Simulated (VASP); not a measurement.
# K2Cd4AuO2 (I4/mmm) in VASP: single point with PBE

Aim: the single point of K2Cd4AuO2 with PBE.

Everything below comes from runs of VASP 6.6.1. Logs are shortened: lines on timing, memory, paths and dates and some standing lists are left out, and cuts for length are marked.

### Step 1. The cell of the first run

Symmetry: I4/mmm, No. 139, tetragonal system. The conventional cell has a = 6.620 Å, b = 6.620 Å, c = 11.509 Å, α = 90.00°, β = 90.00°, γ = 90.00°. Au (site symmetry 4/mmm) has 2 O at 2.03 Å and 4 Cd at 2.69 Å within 2.7 Å. Within 2.7 Å of O (site symmetry 4mm) lie 1 Au at 2.03 Å. K (site symmetry -4m2) has 4 O at 3.42 Å and 8 Cd at 3.73 Å and 4 Au at 4.39 Å within 4.5 Å. Within 3.5 Å of Cd (site symmetry m2m) lie 1 Au at 2.69 Å and 2 Cd at 2.81 Å and 2 O at 3.37 Å.

### Step 2. Single point, PBE

File INCAR:

```
SYSTEM = K2Cd4AuO2
ALGO = Normal
EDIFF = 1E-6
ENCUT = 520
GGA = PE
ISIF = 2
ISMEAR = 1
LASPH = .TRUE.
LCHARG = .TRUE.
LELF = .TRUE.
LREAL = .FALSE.
LVHAR = .TRUE.
LWAVE = .FALSE.
NBANDS = 54
NELM = 100
PREC = Accurate
SIGMA = 0.0973
```

File KPOINTS:

```
k-points
0
G
  5 5 5
  0 0 0
```

File POSCAR:

```
K2Cd4AuO2
1.0
   -3.3100912090      3.3100912090      5.7544703350
    3.3100912090     -3.3100912090      5.7544703350
    3.3100912090      3.3100912090     -5.7544703350
Au O K Cd
1 2 2 4
Direct
    0.0000000000      0.0000000000      0.0000000000
    0.1768035562      0.1768035562      0.0000000000
    0.8231964438      0.8231964438      0.0000000000
    0.7500000000      0.2500000000      0.5000000000
    0.2500000000      0.7500000000      0.5000000000
    0.2875641552      0.2875641552      0.5751283104
    0.2875641552      0.7124358448      0.0000000000
    0.7124358448      0.7124358448      0.4248716896
    0.7124358448      0.2875641552      0.0000000000
```

Potentials or basis: VASP PAW PBE potentials, release 64 (Au, O, K_sv, Cd).

Launch:

```bash
$ cat potpaw_PBE.64/Au/POTCAR potpaw_PBE.64/O/POTCAR potpaw_PBE.64/K_sv/POTCAR potpaw_PBE.64/Cd/POTCAR > POTCAR
$ mpirun -np 1 vasp_std > vasp.out
```

OUTCAR:

```text
SYSTEM = K2Cd4AuO2
   EDIFF = 1E-6
   ENCUT = 520
   GGA = PE
   ISIF = 2
   ISMEAR = 1
   LASPH = .TRUE.
   LREAL = .FALSE.
   NELM = 100
   PREC = Accurate

 ion  position               nearest neighbor table
   1  0.000  0.000  0.000-   2 2.03   3 2.03   6 2.69   8 2.69   9 2.69   7 2.69
   2  0.177  0.177  0.000-   1 2.03
   3  0.823  0.823  0.000-   1 2.03
   4  0.750  0.250  0.500-   6 3.73   8 3.73   7 3.73   9 3.73   9 3.73   7 3.73   8 3.73   6 3.73

   5  0.250  0.750  0.500-   6 3.73   8 3.73   7 3.73   9 3.73   7 3.73   9 3.73   8 3.73   6 3.73

   6  0.288  0.288  0.575-   1 2.69   9 2.81   7 2.81   5 3.73   4 3.73   5 3.73   4 3.73
   7  0.288  0.712  0.000-   1 2.69   6 2.81   8 2.81   4 3.73   5 3.73   5 3.73   4 3.73
   8  0.712  0.712  0.425-   1 2.69   7 2.81   9 2.81   4 3.73   5 3.73   4 3.73   5 3.73
   9  0.712  0.288  0.000-   1 2.69   6 2.81   8 2.81   5 3.73   4 3.73   4 3.73   5 3.73

  LATTYP: Found a body centered tetragonal cell.
 ALAT       =     6.6201824180
 C/A-ratio  =     1.7384627709

  Lattice vectors:

 A1 = (  -3.3100912090,   3.3100912090,   5.7544703350)
 A2 = (   3.3100912090,  -3.3100912090,   5.7544703350)
 A3 = (   3.3100912090,   3.3100912090,  -5.7544703350)

Analysis of symmetry for initial positions (statically):
=====================================================================
 Subroutine PRICEL returns:
 Original cell was already a primitive cell.

 Routine SETGRP: Setting up the symmetry group for a
 body centered tetragonal supercell.

 Subroutine GETGRP returns: Found 16 space group operations
 (whereof 16 operations were pure point group operations)
 out of a pool of 16 trial point group operations.

The static configuration has the point symmetry D_4h.

Analysis of symmetry for dynamics (positions and initial velocities):
=====================================================================
 Subroutine PRICEL returns:
 Original cell was already a primitive cell.

 Routine SETGRP: Setting up the symmetry group for a
 body centered tetragonal supercell.

 Subroutine GETGRP returns: Found 16 space group operations
 (whereof 16 operations were pure point group operations)
 out of a pool of 16 trial point group operations.

The dynamic configuration has the point symmetry D_4h.

 Subroutine INISYM returns: Found 16 space group operations
 (whereof 16 operations are pure point group operations),
 and found     1 'primitive' translations

----------------------------------------------------------------------------------------

                                     Primitive cell

  volume of cell :     252.2001

  direct lattice vectors                    reciprocal lattice vectors
    -3.310091209  3.310091209  5.754470335     0.000000000  0.151053239  0.086888970
     3.310091209 -3.310091209  5.754470335     0.151053239  0.000000000  0.086888970
     3.310091209  3.310091209 -5.754470335     0.151053239  0.151053239  0.000000000

  length of vectors
     7.418041282  7.418041282  7.418041282     0.174260650  0.174260650  0.213621540

  position of ions in fractional coordinates (direct lattice)
     0.000000000  0.000000000  0.000000000
     0.176803556  0.176803556  0.000000000
     0.823196444  0.823196444  0.000000000
     0.750000000  0.250000000  0.500000000
     0.250000000  0.750000000  0.500000000
     0.287564155  0.287564155  0.575128310
     0.287564155  0.712435845  0.000000000
     0.712435845  0.712435845  0.424871690
     0.712435845  0.287564155  0.000000000

  ion indices of the primitive-cell ions
   primitive index   ion index
                 1           1
                 2           2
                 3           3
                 4           4
                 5           5
                 6           6
                 7           7
                 8           8
                 9           9

----------------------------------------------------------------------------------------

 KPOINTS: k-points

Automatic generation of k-mesh.
 Grid dimensions read from file:
 generate k-points for:    5    5    5

 Generating k-lattice:

  Cartesian coordinates                     Fractional coordinates (reciprocal lattice)
     0.000000000  0.030210648  0.017377794     0.200000000  0.000000000  0.000000000
     0.030210648  0.000000000  0.017377794     0.000000000  0.200000000  0.000000000
     0.030210648  0.030210648  0.000000000     0.000000000  0.000000000  0.200000000

  Length of vectors
     0.034852130  0.034852130  0.042724308

  Shift w.r.t. Gamma in fractional coordinates (k-lattice)
     0.000000000  0.000000000  0.000000000

 Subroutine IBZKPT returns following result:
 ===========================================

 Found     18 irreducible k-points:

 Following reciprocal coordinates:
            Coordinates               Weight
  0.000000  0.000000  0.000000      1.000000
  0.200000 -0.000000  0.000000      8.000000
  0.400000  0.000000  0.000000      8.000000
  0.200000  0.200000  0.000000      8.000000
  0.400000  0.200000 -0.000000     16.000000
 -0.400000  0.200000  0.000000     16.000000
[... 10 lines left out ...]
 -0.400000  0.400000  0.400000      4.000000
 -0.400000 -0.400000  0.400000      2.000000
   k-points           NKPTS =     18   k-points in BZ     NKDIM =     18   number of bands    NBANDS=     54
   number of dos      NEDOS =    301   number of ions     NIONS =      9
   total plane-waves  NPLWV = 175616
   dimension x,y,z NGX =    56 NGY =   56 NGZ =   56
   dimension x,y,z NGXF=   112 NGYF=  112 NGZF=  112
   ions per type =               1   2   2   4
   NGX,Y,Z   is equivalent  to a cutoff of  12.55, 12.55, 12.55 a.u.
   NGXF,Y,Z  is equivalent  to a cutoff of  25.10, 25.10, 25.10 a.u.
 SYSTEM =  K2Cd4AuO2
   PREC   = accura    normal or accurate (medium, high low for compatibility)
   ISTART =      0    job   : 0-new  1-cont  2-samecut
   ICHARG =      2    charge: 1-file 2-atom 10-const
   ISPIN  =      1    spin polarized calculation?
   LNONCOLLINEAR =      F non collinear calculations
   LSORBIT =      F    spin-orbit coupling
   LASPH  =      T    aspherical Exc in radial PAW
   ENCUT  =  520.0 eV  38.22 Ry    6.18 a.u.  13.79 13.79 13.79*2*pi/ulx,y,z
   NELM   =    100;   NELMIN=  2; NELMDL= -5     # of ELM steps
   EDIFF  = 0.1E-05   stopping-criterion for ELM
   LREAL  =      F    real-space projection
   EDIFFG = 0.1E-04   stopping-criterion for IOM
   NSW    =      0    number of steps for IOM
   IBRION =     -1    ionic relax: 0-MD 1-quasi-New 2-CG
   NFREE  =      0    steps in history (QN), initial steepest desc. (CG)
   ISIF   =      2    stress and relaxation
   ISYM   =      2    0-nonsym 1-usesym 2-fastsym
   POTIM  = 0.5000    time-step for ionic-motion
   TEBEG  =    0.0;   TEEND  =   0.0 temperature during run
   PSTRESS=    0.0 pullay stress
   NELECT =      89.0000    total number of electrons
   NUPDOWN=      -1.0000    fix difference up-down
   EMIN   =  10.00;   EMAX   =-10.00  energy-range for DOS
   EFERMI =   0.00;   METHOD = LEGACY
   ISMEAR =     1;   SIGMA  =   0.10  broadening in eV -4-tet -1-fermi 0-gaus
   EFERMI_NEDOS =   21; number of points for ismear=-14 and -15
   IALGO  =     38    algorithm
   IMIX   =      4    mixing-type and parameters
     AMIX     =   0.40;   BMIX     =  1.00
     AMIX_MAG =   1.60;   BMIX_MAG =  1.00
  volume/ion in A,a.u.               =      28.02       189.10
  Fermi-wavevector in a.u.,A,eV,Ry     =   1.156884  2.186193 18.209767  1.338380
  Thomas-Fermi vector in A             =   2.293500
   LORBIT       =      0    0 simple, 1 ext, 2 COOP (PROOUT), +10 PAW based schemes
   GGA     = PE    functional components
   LHFCALC =     F    Hartree Fock is set to
   AEXX    =    0.0000 exact exchange contribution
   IVDW    =     0    specifies the selected vdW correction
   LEPSILON=     F    determine dielectric tensor
   LRPA    =     F    only Hartree local field effects (RPA)
 non-spin polarized calculation
 Methfessel and Paxton  Order N= 1 SIGMA  =   0.10
  energy-cutoff  :      520.00
  volume of cell :      252.20
 maximum number of plane-waves:      6826
   NGX = 27   NGY = 27   NGZ = 27

 number of electron      88.9999994 magnetization

 Free energy of the ion-electron system (eV)
  ---------------------------------------------------
  ext. energy  EPLUGINS =         0.00000000
  ---------------------------------------------------
  free energy    TOTEN  =       -19.95323574 eV

  energy without entropy =      -19.94954969  energy(sigma->0) =      -19.95200705

 E-fermi :   1.1379     XC(G=0):  -8.4495

 val. band max:        1.1332679413   @ k =  -0.2000   0.2000   0.2000
 cond. band min:       1.1512209469   @ k =  -0.4000  -0.4000   0.2000
 fundamental gap:      0.0179530056
 Fermi energy:         1.1379493558

 k-point     1 :       0.0000    0.0000    0.0000
  band No.  band energies     occupation
      1     -29.8429      2.00000
      2     -29.8402      2.00000
      3     -15.6231      2.00000
      4     -15.1970      2.00000
      5     -13.3942      2.00000
      6     -13.3933      2.00000
[... 46 lines left out ...]
     53       4.9751      0.00000
     54       5.3026      0.00000

 k-point     2 :       0.2000   -0.0000    0.0000
  band No.  band energies     occupation
      1     -29.8427      2.00000
      2     -29.8404      2.00000
      3     -15.6239      2.00000
      4     -15.1993      2.00000
      5     -13.3954      2.00000
      6     -13.3949      2.00000
[... 46 lines left out ...]
     53       5.3806      0.00000
     54       5.8243      0.00000

 k-point     3 :       0.4000    0.0000    0.0000
  band No.  band energies     occupation
      1     -29.8420      2.00000
      2     -29.8411      2.00000
      3     -15.6251      2.00000
      4     -15.2032      2.00000
      5     -13.3974      2.00000
      6     -13.3973      2.00000
[... 46 lines left out ...]
     53       5.7517      0.00000
     54       6.1659      0.00000
[... 742 lines left out ...]
 k-point    17 :      -0.4000    0.4000    0.4000
  band No.  band energies     occupation
      1     -29.8425      2.00000
      2     -29.8405      2.00000
      3     -15.6215      2.00000
      4     -15.2012      2.00000
      5     -13.4059      2.00000
      6     -13.3933      2.00000
[... 46 lines left out ...]
     53       4.7165      0.00000
     54       6.6028      0.00000

 k-point    18 :      -0.4000   -0.4000    0.4000
  band No.  band energies     occupation
      1     -29.8428      2.00000
      2     -29.8402      2.00000
      3     -15.6201      2.00000
      4     -15.1993      2.00000
      5     -13.4055      2.00000
      6     -13.3930      2.00000
[... 46 lines left out ...]
     53       4.6848      0.00000
     54       6.2898      0.00000

------------------------ aborting loop because EDIFF is reached ----------------------------------------

  FORCE on cell =-STRESS in cart. coord.  units (eV):
  Direction    XX          YY          ZZ          XY          YZ          ZX
  --------------------------------------------------------------------------------------
  -------------------------------------------------------------------------------------
  Total        0.2671361      0.2671361      0.2430863      0.0000000      0.0000000      0.0000000
  in kB        1.6970627      1.6970627      1.5442793      0.0000000      0.0000000      0.0000000
  external PRESSURE =       1.6461349 kB  Pullay stress =       0.0000000 kB

 VOLUME and BASIS-vectors are now :
 -----------------------------------------------------------------------------
  energy-cutoff  :      520.00
  volume of cell :      252.20
      direct lattice vectors                 reciprocal lattice vectors
    -3.310091209  3.310091209  5.754470335     0.000000000  0.151053239  0.086888970
     3.310091209 -3.310091209  5.754470335     0.151053239  0.000000000  0.086888970
     3.310091209  3.310091209 -5.754470335     0.151053239  0.151053239  0.000000000

 POSITION                                       TOTAL-FORCE (eV/Angst)
 -----------------------------------------------------------------------------------
      0.00000      0.00000      0.00000         0.000000     -0.000000      0.000000
      0.00000      0.00000      2.03482         0.000000      0.000000      0.040515
      0.00000      0.00000      9.47412         0.000000     -0.000000     -0.040515
     -0.00000      3.31009      2.87724         0.000000     -0.000000      0.000000
      3.31009     -0.00000      2.87724         0.000000     -0.000000      0.000000
      1.90373      1.90373      0.00000        -0.002024     -0.002024      0.000000
      1.40636     -1.40636      5.75447         0.002024     -0.002024      0.000000
      1.40636      1.40636      5.75447         0.002024      0.002024      0.000000
     -1.40636      1.40636      5.75447        -0.002024      0.002024      0.000000
 -----------------------------------------------------------------------------------
    total drift:                               -0.000000      0.000000     -0.000000

  FREE ENERGIE OF THE ION-ELECTRON SYSTEM (eV)
  ---------------------------------------------------
  free  energy   TOTEN  =       -19.9532357377 eV

  energy  without entropy=      -19.9495496881  energy(sigma->0) =      -19.95200705
```

Run time: 4.4 min. Hardware: 1 thread of AMD EPYC 9R45 (Zen 5), shared host; peak memory 0.52 GiB.

What came out:

- Free energy: -19.9532 eV
- Pressure: 0.2 GPa
- Largest force: 0.041 eV/Å
- Band gap on the k mesh: zero (an odd number of electrons rules out a gap without spin polarisation)

Forces in eV/Å, atoms in the order of the input:
```
Au   0.000  0.000  0.000
O    0.000  0.000  0.041
O    0.000  0.000 -0.041
K    0.000  0.000  0.000
K    0.000  0.000  0.000
Cd  -0.002 -0.002  0.000
Cd   0.002 -0.002  0.000
Cd   0.002  0.002  0.000
Cd  -0.002  0.002  0.000
```

Caveat: spin-orbit coupling is left out, which moves the levels of the heavy elements.
